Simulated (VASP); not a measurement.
Si5PdW: single point with PBE

The system is Si5PdW.

```
CELL_PARAMETERS angstrom
6.53306 0.00000 0.00000
0.00000 6.53306 0.00000
0.00000 0.00000 4.63308
ATOMIC_POSITIONS crystal
Si 0.83958 0.50000 0.00000
Si 0.16042 0.50000 0.00000
Si 0.50000 0.83958 0.00000
Si 0.50000 0.16042 0.00000
Si 0.00000 0.00000 0.00000
Pd 0.50000 0.50000 0.00000
W 0.00000 0.00000 0.50000
```

The cell was generated, and may not be a known phase.

| Quantity | Value |
| --- | --- |
| Program | VASP 6.6.1 |
| Task | single point |
| Functional | PBE |
| Potentials or basis | VASP PAW PBE potentials, release 64 (Si, Pd, W_sv) |
| Cutoff | 500 eV |
| k mesh | 3 × 3 × 4 |
| Occupations | gaussian, width 0.2 eV |
| Spin | no spin polarisation |

```yaml
Pressure: 0.7 GPa
Largest_force: 0.025 eV/Å
Band_gap_on_the_k_mesh: zero (bands 22 and 23 overlap by 0.64 eV)
```

Forces on the atoms (eV/Å):
```
Si   0.025  0.000  0.000
Si  -0.025  0.000  0.000
Si   0.000  0.025  0.000
Si   0.000 -0.025  0.000
Si   0.000  0.000  0.000
Pd   0.000  0.000  0.000
W    0.000  0.000  0.000
```

Stress tensor (GPa, compression positive):
```
0.76 0.00 0.00
0.00 0.76 0.00
0.00 0.00 0.60
```

Levels at points of the mesh, in eV from the Fermi level:
```csv
k point,band 19,band 20,band 21,band 22,band 23,band 24,band 25,band 26
"(0.00, 0.00, 0.00)",-0.47,-0.47,-0.45,-0.39,-0.13,0.18,1.03,1.48
"(0.00, 0.00, 0.50)",-2.53,-1.55,0.14,0.51,0.59,0.59,0.80,0.83
```

Run time: 59 s on 1 thread of Intel(R) Xeon(R) Processor (Emerald Rapids), on a shared host, peak memory 0.29 GiB.

Caveat: spin-orbit coupling is left out, which moves the levels of the heavy elements.
